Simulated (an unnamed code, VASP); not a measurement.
**One calculation of Cu, two programs**

```
CELL_PARAMETERS angstrom
2.89018 0.00000 0.00000
0.00000 2.89018 0.00000
0.00000 0.00000 2.69281
ATOMIC_POSITIONS crystal
Cu 0.00000 0.00000 0.00000
Cu 0.50000 0.50000 0.50000
```

Change from the starting cell: strain along c alone, the other axes held, atoms relaxed: -1.0 %.

Alike in both runs: task single point; functional PBEsol; k mesh 18 × 18 × 20; occupations gaussian, width 0.1 eV; no spin polarisation.

|  | VASP | unnamed code |
| --- | --- | --- |
| version | VASP 6.6.1 | unnamed code |
| potentials or method | VASP PAW PBE potentials, release 64 (Cu) | scalar-relativistic, plane waves, PAW |
| plane-wave cutoff (eV) | 520 | 420 |
| valence electrons in the cell | 22 | 38 |

The unnamed code gave:

| Quantity | Value |
| --- | --- |
| gap on the k mesh at the Fermi level (eV) | none |
| pressure (GPa) | 1.8 |
| traceless stress, the component that is largest in VASP (GPa) | 0.08 |

Which values does VASP return?

gap on the k mesh at the Fermi level (eV): none; pressure (GPa): 2.6; traceless stress, the component that is largest in VASP (GPa): 0.08.

VASP's potentials were made for PBE, not for PBEsol. A gap of «none» marks a metal or a gap that the smearing closes. VASP's potentials hold 22 valence electrons a cell and the unnamed code's 38, so a difference there can come from the potentials and not from the codes.

How long it took:

|  | VASP | unnamed code |
| --- | --- | --- |
| wall time | not given | 19 s |
| run on | 1 core | 1 thread |
| processor | AMD EPYC 9R14 (Zen 4) | Arm Neoverse V1 |
| launch command | `mpirun -np 1 vasp_std > vasp.out` | `dft run input.yaml --threads 1 --pin off --max-ram 2560MiB --backend cpu --events-out ev --progress --plain --runs-dir out` |

Each run was timed once on a host shared with other jobs, which can slow it. A time includes anything else that the run computed. The unnamed code was a development build. These times show the scale of the cost.
